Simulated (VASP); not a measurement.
BaTiO3:

```
Ba Ti O
1.0
     2.82767    1.63255    2.31773
    -2.82767    1.63255    2.31773
     0.00000   -3.26511    2.31773
Ba Ti O
1 1 3
Direct
  0.03347 0.98847 0.00184
  0.50610 0.52748 0.53723
  0.48625 0.49715 0.97115
  0.47409 0.98642 0.47201
  0.97879 0.47918 0.49647
```

```yaml
Program: VASP 6.6.1
Task: relaxation of cell and atoms
Functional: LDA
Potentials_or_basis: VASP PAW LDA potentials, release 64 (Ba_sv, Ti_sv, O)
Cutoff: 600 eV
k_mesh: 7 × 7 × 7
Occupations: fermi-dirac, width 0.05 eV
Spin: no spin polarisation
```

At the start: pressure 0.5 GPa; volume 12.84 Å³/atom.

Task: Where does the relaxation end?

Result: Over 18 steps the energy falls by 54.4 meV/atom and the volume is 12.42 Å³/atom (-3.3 %); space group P1 (No. 1, to 0.1 Å) before, R3m (No. 160, to 0.1 Å).

Step by step:
```csv
step,energy change (eV),largest force (eV/Å),pressure (GPa),volume (Å³)
1,0.0000,2.1950,0.46,64.20
2,-0.1565,0.5799,-4.80,64.51
3,-0.1639,0.7187,-4.10,64.44
4,-0.2269,0.4358,3.30,61.65
5,-0.2283,0.4209,2.25,62.00
6,-0.2654,0.1516,0.56,62.17
7,-0.2659,0.1699,0.37,62.20
8,-0.2691,0.0913,-0.60,62.44
9,-0.2692,0.0797,-0.80,62.49
10,-0.2708,0.0646,0.12,62.15
11,-0.2708,0.0643,0.12,62.16
12,-0.2714,0.0415,0.07,62.15
13,-0.2716,0.0355,0.02,62.14
14,-0.2717,0.0155,-0.08,62.16
15,-0.2717,0.0082,-0.15,62.17
16,-0.2718,0.0143,0.15,62.06
17,-0.2718,0.0104,0.01,62.11
18,-0.2718,0.0083,0.01,62.10
```

Final structure:
```
Ba Ti O
1.0
     2.80189    1.61701    2.29129
    -2.79246    1.61226    2.28312
     0.00078   -3.23561    2.29188
Ba Ti O
1 1 3
Direct
  0.00043 0.99888 0.00050
  0.51016 0.50608 0.51028
  0.49123 0.49234 0.98587
  0.49082 0.98884 0.49083
  0.98606 0.49255 0.49122
```

The LDA cell relaxation behind this (5 atoms in its input) took 51 min of wall time on one MPI rank of virtual AMD Turin. Command: `mpirun -np 1 vasp_std > vasp.out`. The host was shared with other jobs, which can slow a run.
